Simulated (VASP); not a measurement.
Here is a VASP 6.6.1 calculation.

File POSCAR:

```
SiC
1.0
    0.0000000000      2.1781449820      2.1781449820
    2.1781449820      0.0000000000      2.1781449820
    2.1781449820      2.1781449820      0.0000000000
Si C
1 1
Direct
   -0.0099399421     -0.0099399421     -0.0099399421
    0.7500000000      0.7500000000      0.7500000000
```

INCAR.step1

```
PREC = Accurate ; ENCUT = 660
ISMEAR = 0 ; SIGMA = 0.05
LREAL = F ; LASPH = T
NELM = 120 ; NBANDS = 11
GGA = PE ; ALGO = Normal
EDIFF = 1E-5 ; LWAVE = T
LCHARG = F ; GGA_COMPAT = F
```

INCAR.step2

```
PREC = Accurate ; ENCUT = 660
EDIFF = 1E-6 ; ISMEAR = 0
SIGMA = 0.05 ; LREAL = F
LASPH = T ; NELM = 120
ALGO = Normal ; ISIF = 2
LWAVE = F ; LCHARG = T
METAGGA = R2SCAN ; LMIXTAU = T
LELF = T ; LVHAR = T
NBANDS = 11 ; ISTART = 1
GGA_COMPAT = F
```

The input KPOINTS:

```
regular mesh
0
Gamma
  10 10 10
```

Potentials or basis: VASP PAW PBE potentials, release 64 (Si, C).

Run with:

```sh
$ cat potpaw_PBE.64/Si/POTCAR potpaw_PBE.64/C/POTCAR > POTCAR
$ cp INCAR.step1 INCAR
$ mpirun -np 1 vasp_std > vasp.out
$ cp INCAR.step2 INCAR
$ mpirun -np 1 vasp_std > vasp.out
```

(1) Estimate the band gap on the k mesh.

(2) What does it give for the pressure?

Answers

(1) 1.50 eV (least direct gap 4.94 eV).

(2) 0.4 GPa.

Caveat: the cell differs from its parent crystal (all Si atoms moved +0.075 Å, as atom 1 towards its neighbour atom 2 (C) at 1.886 Å); the PAW data sets were made with another functional, which shifts forces and pressure a little.

The r2SCAN single point behind this (2 atoms in its input) needed 3.2 min (wall time) on one MPI rank of Intel Xeon 8259CL. The host was shared, so the time is rough.
